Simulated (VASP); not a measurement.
Wanted: the native input for a VASP 6.6.1 run.

```
Task                   : single point
Functional             : PBEsol
Potentials or basis    : VASP PAW PBE potentials, release 64 (Sr_sv)
Cutoff                 : 520 eV
k mesh                 : 11 × 11 × 10
Occupations            : fermi-dirac, width 0.05 eV
Spin                   : no spin polarisation
Dipole correction      : no
Further INCAR settings : ALGO = Normal; EDIFF = 1e-06; NBANDS = 11
```

The structure of Sr lies in POSCAR:

```
Sr
1.0
    3.9653121336      0.0000000000      0.0000000000
   -1.9826560668      3.4340610416      0.0000000000
    0.0000000000      0.0000000000      3.6987783915
Sr
1
Direct
    0.0000000000      0.0000000000      0.0000000000
```

This isn't the form of Sr at room conditions, which is fcc.

These files were run (other wordings do the same):

INCAR

```
SYSTEM = Sr
ALGO     = Normal         ! electronic algorithm
EDIFF    = 1E-6           ! SCF threshold, eV
ENCUT    = 520            ! plane-wave cutoff, eV
GGA      = PS             ! functional
ISIF     = 2              ! what is computed and relaxed
ISMEAR   = -1             ! smearing method
LASPH    = .TRUE.         ! aspherical terms in the spheres
LCHARG   = .FALSE.        ! write CHGCAR
LREAL    = .FALSE.        ! projectors in reciprocal space
LWAVE    = .FALSE.        ! write WAVECAR
NBANDS   = 11             ! bands
NELM     = 80             ! most SCF steps
PREC     = Accurate       ! precision mode
SIGMA    = 0.05           ! smearing width, eV
```

KPOINTS

```
k-points
0
G
  11 11 10
  0 0 0
```

Potentials or basis: VASP PAW PBE potentials, release 64 (Sr_sv).

Launch:

```sh
$ cat potpaw_PBE.64/Sr_sv/POTCAR > POTCAR
$ mpirun -np 1 vasp_std > vasp.out
```

It gave:

| Quantity | Value |
| --- | --- |
| Pressure | 0.3 GPa |
| Band gap on the k mesh | zero (bands 5 and 6 overlap by 0.45 eV) |

Caveat: the PAW data sets were made with another functional, which shifts forces and pressure a little.

Run time: 45 s on 1 thread of Intel(R) Xeon(R) Processor (Emerald Rapids) (shared host), peak memory 0.2 GiB.
